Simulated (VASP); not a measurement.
# LiGeBr2 (P-3m1) in VASP: single point with PBE

Aim: the single point of LiGeBr2 with PBE.

Program: VASP 6.6.1. These are calculated values, not measurements. Logs are shortened: lines on timing, memory, paths and dates and some standing lists are left out, and cuts for length are marked.

### Step 1. The cell of the first run

It takes space group P-3m1 (No. 164, trigonal). The conventional cell has a = 4.512 Å, b = 4.512 Å, c = 5.859 Å, α = 90.00°, β = 90.00°, γ = 120.00°. Within 3.9 Å of Li (site symmetry -3m) lie 2 Ge at 2.93 Å and 6 Br at 2.99 Å. Ge (site symmetry -3m) has 2 Li at 2.93 Å and 6 Br at 2.99 Å within 3.9 Å. Br (site symmetry 3m) has 3 Ge at 2.99 Å and 3 Li at 2.99 Å and 6 Br at 3.91 to 3.93 Å within 4.0 Å.

### Step 2. Single point, PBE

The input, POSCAR:

```
LiGeBr2
1.0
    4.5119797722      0.0000000000      0.0000000000
   -2.2559898861      3.9074891041      0.0000000000
    0.0000000000      0.0000000000      5.8590635590
Li Ge Br
1 1 2
Direct
    0.0000000000      0.0000000000      0.5000000000
    0.0000000000      0.0000000000      0.0000000000
    0.6666666667      0.3333333333      0.2491178654
    0.3333333333      0.6666666667      0.7508821346
```

The input, INCAR.step1:

```
SYSTEM = LiGeBr2
  PREC = Accurate
  ENCUT = 520
  EDIFF = 1E-6
  ISMEAR = 0
  SIGMA = 0.1
  LREAL = .False.
  LASPH = .True.
  NELM = 100
  ALGO = Normal
  ISIF = 2
  LWAVE = .False.
  LCHARG = .True.
  GGA = PE
  NBANDS = 24
```

The input, KPOINTS.step1:

```
regular mesh
0
Gamma
  12 12 8
  0 0 0
```

The input, INCAR.step2:

```
SYSTEM = LiGeBr2
  PREC = Accurate
  ENCUT = 520
  EDIFF = 1E-6
  ISMEAR = -5
  SIGMA = 0.1
  LREAL = .False.
  LASPH = .True.
  NELM = 100
  ALGO = Normal
  ISIF = 2
  LWAVE = .False.
  LCHARG = .False.
  GGA = PE
  LORBIT = 11
  NEDOS = 1001
  ICHARG = 11
```

The input, KPOINTS.step2:

```
regular mesh
0
Gamma
  18 18 12
  0 0 0
```

Potentials or basis: VASP PAW PBE potentials, release 64 (Li_sv, Ge_d, Br).

Run with:

```console
$ cat potpaw_PBE.64/Li_sv/POTCAR potpaw_PBE.64/Ge_d/POTCAR potpaw_PBE.64/Br/POTCAR > POTCAR
$ cp INCAR.step1 INCAR
$ cp KPOINTS.step1 KPOINTS
$ mpirun -np 1 vasp_std > vasp.out
$ cp INCAR.step2 INCAR
$ cp KPOINTS.step2 KPOINTS
$ mpirun -np 1 vasp_std > vasp.out
```

OUTCAR:

```text
SYSTEM = LiGeBr2
   PREC = Accurate
   ENCUT = 520
   EDIFF = 1E-6
   ISMEAR = -5
   LREAL = .False.
   LASPH = .True.
   NELM = 100
   ISIF = 2
   GGA = PE
   LORBIT = 11
   ICHARG = 11

 ion  position               nearest neighbor table
   1  0.000  0.000  0.500-
   2  0.000  0.000  0.000-
   3  0.667  0.333  0.249-
   4  0.333  0.667  0.751-

  LATTYP: Found a hexagonal cell.
 ALAT       =     4.5119797722
 C/A-ratio  =     1.2985571423

  Lattice vectors:

 A1 = (   4.5119797722,   0.0000000000,   0.0000000000)
 A2 = (  -2.2559898861,   3.9074891041,   0.0000000000)
 A3 = (   0.0000000000,   0.0000000000,   5.8590635590)

Analysis of symmetry for initial positions (statically):
=====================================================================
 Subroutine PRICEL returns:
 Original cell was already a primitive cell.

 Routine SETGRP: Setting up the symmetry group for a
 hexagonal supercell.

 Subroutine GETGRP returns: Found 12 space group operations
 (whereof 12 operations were pure point group operations)
 out of a pool of 24 trial point group operations.

The static configuration has the point symmetry D_3d.

Analysis of symmetry for dynamics (positions and initial velocities):
=====================================================================
 Subroutine PRICEL returns:
 Original cell was already a primitive cell.

 Routine SETGRP: Setting up the symmetry group for a
 hexagonal supercell.

 Subroutine GETGRP returns: Found 12 space group operations
 (whereof 12 operations were pure point group operations)
 out of a pool of 24 trial point group operations.

The dynamic configuration has the point symmetry D_3d.

 Subroutine INISYM returns: Found 12 space group operations
 (whereof 12 operations are pure point group operations),
 and found     1 'primitive' translations

----------------------------------------------------------------------------------------

                                     Primitive cell

  volume of cell :     103.2983

  direct lattice vectors                    reciprocal lattice vectors
     4.511979772  0.000000000  0.000000000     0.221632199  0.127959410  0.000000000
    -2.255989886  3.907489104  0.000000000     0.000000000  0.255918820  0.000000000
     0.000000000  0.000000000  5.859063559     0.000000000  0.000000000  0.170675739

  length of vectors
     4.511979772  4.511979772  5.859063559     0.255918820  0.255918820  0.170675739

  position of ions in fractional coordinates (direct lattice)
     0.000000000  0.000000000  0.500000000
     0.000000000  0.000000000  0.000000000
     0.666666667  0.333333333  0.249117865
     0.333333333  0.666666667  0.750882135

  ion indices of the primitive-cell ions
   primitive index   ion index
                 1           1
                 2           2
                 3           3
                 4           4

----------------------------------------------------------------------------------------

 KPOINTS: regular mesh

Automatic generation of k-mesh.
 Grid dimensions read from file:
 generate k-points for:   18   18   12

 Generating k-lattice:

  Cartesian coordinates                     Fractional coordinates (reciprocal lattice)
     0.012312900  0.007108856  0.000000000     0.055555556  0.000000000  0.000000000
     0.000000000  0.014217712  0.000000000     0.000000000  0.055555556  0.000000000
     0.000000000  0.000000000  0.014222978     0.000000000  0.000000000  0.083333333

  Length of vectors
     0.014217712  0.014217712  0.014222978

  Shift w.r.t. Gamma in fractional coordinates (k-lattice)
     0.000000000  0.000000000  0.000000000

 TETIRR: Found   5714 inequivalent tetrahedra from    23328

 Subroutine IBZKPT returns following result:
 ===========================================

 Found    394 irreducible k-points:

 Following reciprocal coordinates:
            Coordinates               Weight
  0.000000  0.000000  0.000000      1.000000
  0.055556 -0.000000  0.000000      6.000000
  0.111111 -0.000000  0.000000      6.000000
  0.166667  0.000000  0.000000      6.000000
  0.222222 -0.000000  0.000000      6.000000
  0.277778 -0.000000  0.000000      6.000000
[... 16 lines left out ...]
  0.333333  0.111111  0.000000     12.000000
  0.388889  0.111111  0.000000     12.000000
 [... further k-points ...]
   k-points           NKPTS =    394   k-points in BZ     NKDIM =    394   number of bands    NBANDS=     19
   number of dos      NEDOS =   1001   number of ions     NIONS =      4
   total plane-waves  NPLWV =  62208
   dimension x,y,z NGX =    36 NGY =   36 NGZ =   48
   dimension x,y,z NGXF=    72 NGYF=   72 NGZF=   96
   ions per type =               1   1   2
   NGX,Y,Z   is equivalent  to a cutoff of  13.26, 13.26, 13.62 a.u.
   NGXF,Y,Z  is equivalent  to a cutoff of  26.53, 26.53, 27.24 a.u.
 SYSTEM =  LiGeBr2
   PREC   = accura    normal or accurate (medium, high low for compatibility)
   ISTART =      0    job   : 0-new  1-cont  2-samecut
   ICHARG =     11    charge: 1-file 2-atom 10-const
   ISPIN  =      1    spin polarized calculation?
   LNONCOLLINEAR =      F non collinear calculations
   LSORBIT =      F    spin-orbit coupling
   LASPH  =      T    aspherical Exc in radial PAW
   ENCUT  =  520.0 eV  38.22 Ry    6.18 a.u.   8.39  8.39 10.89*2*pi/ulx,y,z
   NELM   =    100;   NELMIN=  2; NELMDL=  0     # of ELM steps
   EDIFF  = 0.1E-05   stopping-criterion for ELM
   LREAL  =      F    real-space projection
   EDIFFG = 0.1E-04   stopping-criterion for IOM
   NSW    =      0    number of steps for IOM
   IBRION =     -1    ionic relax: 0-MD 1-quasi-New 2-CG
   NFREE  =      0    steps in history (QN), initial steepest desc. (CG)
   ISIF   =      2    stress and relaxation
   ISYM   =      2    0-nonsym 1-usesym 2-fastsym
   POTIM  = 0.5000    time-step for ionic-motion
   TEBEG  =    0.0;   TEEND  =   0.0 temperature during run
   PSTRESS=    0.0 pullay stress
   NELECT =      31.0000    total number of electrons
   NUPDOWN=      -1.0000    fix difference up-down
   EMIN   =  10.00;   EMAX   =-10.00  energy-range for DOS
   EFERMI =   0.00;   METHOD = LEGACY
   ISMEAR =    -5;   SIGMA  =   0.10  broadening in eV -4-tet -1-fermi 0-gaus
   EFERMI_NEDOS =   21; number of points for ismear=-14 and -15
   IALGO  =     38    algorithm
   IMIX   =      4    mixing-type and parameters
     AMIX     =   0.40;   BMIX     =  1.00
     AMIX_MAG =   1.60;   BMIX_MAG =  1.00
  volume/ion in A,a.u.               =      25.82       174.27
  Fermi-wavevector in a.u.,A,eV,Ry     =   1.096052  2.071237 16.345076  1.201329
  Thomas-Fermi vector in A             =   2.232387
   LORBIT       =     11    0 simple, 1 ext, 2 COOP (PROOUT), +10 PAW based schemes
   GGA     = PE    functional components
   LHFCALC =     F    Hartree Fock is set to
   AEXX    =    0.0000 exact exchange contribution
   IVDW    =     0    specifies the selected vdW correction
   LEPSILON=     F    determine dielectric tensor
   LRPA    =     F    only Hartree local field effects (RPA)
 non-spin polarized calculation
 Fermi weights with tetrahedron method with Bloechl corrections
  energy-cutoff  :      520.00
  volume of cell :      103.30
 maximum number of plane-waves:      2814
 NGX is ok and might be reduce to    36

 number of electron      31.0000022 magnetization

 Free energy of the ion-electron system (eV)
  ---------------------------------------------------
  ext. energy  EPLUGINS =         0.00000000
  ---------------------------------------------------
  free energy    TOTEN  =       -11.86185289 eV

  energy without entropy =      -11.86185289  energy(sigma->0) =      -11.86185289

 E-fermi :   3.4060     XC(G=0):  -8.4949

 val. band max:        3.4081522132   @ k =   0.2222   0.1111   0.3333
 cond. band min:       3.4011411123   @ k =  -0.0556   0.4444   0.3333
 fundamental gap:     -0.0070111009
 Fermi energy:         3.4060485730

 k-point     1 :       0.0000    0.0000    0.0000
  band No.  band energies     occupation
      1     -44.3662      2.00000
      2     -22.5227      2.00000
      3     -22.5227      2.00000
      4     -22.3844      2.00000
      5     -22.3844      2.00000
      6     -22.3420      2.00000
[... 11 lines left out ...]
     18       4.2032      0.00000
     19       6.8326      0.00000

 k-point     2 :       0.0556   -0.0000    0.0000
  band No.  band energies     occupation
      1     -44.3662      2.00000
      2     -22.5228      2.00000
      3     -22.5227      2.00000
      4     -22.3845      2.00000
      5     -22.3844      2.00000
      6     -22.3419      2.00000
[... 11 lines left out ...]
     18       4.2277      0.00000
     19       6.9483      0.00000

 k-point     3 :       0.1111   -0.0000    0.0000
  band No.  band energies     occupation
      1     -44.3662      2.00000
      2     -22.5228      2.00000
      3     -22.5226      2.00000
      4     -22.3846      2.00000
      5     -22.3844      2.00000
      6     -22.3419      2.00000
[... 11 lines left out ...]
     18       4.2962      0.00000
     19       7.2191      0.00000

 k-point     4 :       0.1667    0.0000    0.0000
  band No.  band energies     occupation
      1     -44.3662      2.00000
      2     -22.5229      2.00000
      3     -22.5224      2.00000
      4     -22.3847      2.00000
      5     -22.3845      2.00000
      6     -22.3418      2.00000
[... 407 lines left out ...]
     18       4.8541      0.00000
     19       6.7969      0.00000

 k-point    23 :       0.3333    0.1111    0.0000
  band No.  band energies     occupation
      1     -44.3661      2.00000
      2     -22.5231      2.00000
      3     -22.5217      2.00000
      4     -22.3855      2.00000
      5     -22.3847      2.00000
      6     -22.3412      2.00000
[... 11 lines left out ...]
     18       5.0659      0.00000
     19       6.6539      0.00000

 k-point    24 :       0.3889    0.1111    0.0000
  band No.  band energies     occupation
      1     -44.3661      2.00000
      2     -22.5231      2.00000
      3     -22.5216      2.00000
      4     -22.3856      2.00000
      5     -22.3847      2.00000
      6     -22.3412      2.00000
[... 11 lines left out ...]
     18       5.3228      0.00000
     19       6.5663      0.00000

 [... further k-points ...]

------------------------ aborting loop because EDIFF is reached ----------------------------------------

  FORCE on cell =-STRESS in cart. coord.  units (eV):
  Direction    XX          YY          ZZ          XY          YZ          ZX
  --------------------------------------------------------------------------------------
  -------------------------------------------------------------------------------------
  Total       -0.0030835     -0.0030835     -0.0017751      0.0000000     -0.0000000      0.0000000
  in kB       -0.0478250     -0.0478250     -0.0275325      0.0000000     -0.0000000      0.0000000
  external PRESSURE =      -0.0410608 kB  Pullay stress =       0.0000000 kB

 VOLUME and BASIS-vectors are now :
 -----------------------------------------------------------------------------
  energy-cutoff  :      520.00
  volume of cell :      103.30
      direct lattice vectors                 reciprocal lattice vectors
     4.511979772  0.000000000  0.000000000     0.221632199  0.127959410  0.000000000
    -2.255989886  3.907489104  0.000000000     0.000000000  0.255918820  0.000000000
     0.000000000  0.000000000  5.859063559     0.000000000  0.000000000  0.170675739

 POSITION                                       TOTAL-FORCE (eV/Angst)
 -----------------------------------------------------------------------------------
      0.00000      0.00000      2.92953        -0.000000      0.000000      0.000000
      0.00000      0.00000      0.00000        -0.000000      0.000000      0.000000
      2.25599      1.30250      1.45960        -0.000000      0.000000     -0.002500
     -0.00000      2.60499      4.39947         0.000000     -0.000000      0.002500
 -----------------------------------------------------------------------------------
    total drift:                               -0.000000     -0.000000      0.000000

  FREE ENERGIE OF THE ION-ELECTRON SYSTEM (eV)
  ---------------------------------------------------
  free  energy   TOTEN  =       -11.8618528947 eV

  energy  without entropy=      -11.8618528947  energy(sigma->0) =      -11.86185289

 total charge

# of ion       s       p       d       tot
------------------------------------------
    1        2.005   0.030   0.000   2.035
    2        1.369   0.674   9.991  12.033
    3        1.628   3.187   0.014   4.830
    4        1.628   3.187   0.014   4.830
--------------------------------------------------
tot          6.630   7.078  10.019  23.727
```

Run time: 14 min. Hardware: 1 thread of Intel Xeon Platinum 8488C (Sapphire Rapids), shared host; peak memory 0.86 GiB.

Results:

* Valence electrons inside the program's atomic spheres: Li 2.04; Ge 12.03; Br 4.83

Levels at points of the mesh, in eV from the Fermi level:
```csv
k point,band 12,band 13,band 14,band 15,band 16,band 17,band 18,band 19
"(0.00, 0.00, 0.00)",-4.32,-4.23,-4.23,-3.20,-1.23,0.80,0.80,3.43
"(0.50, 0.00, 0.00)",-5.00,-4.20,-3.83,-3.22,-0.34,1.35,2.09,3.00
"(0.00, 0.00, 0.50)",-4.34,-4.14,-4.14,-3.30,-1.14,0.52,0.52,3.95
"(0.50, 0.00, 0.50)",-4.41,-4.37,-4.22,-3.07,0.24,1.67,1.79,4.23
```

Caveat: the cutoff is under 1.25 times the usual one of these potentials, so pressure, stress and relaxed cells hold a basis-set (Pulay) error; an odd number of electrons without spin polarisation forces a metal; a magnetic or distorted state may lie lower.
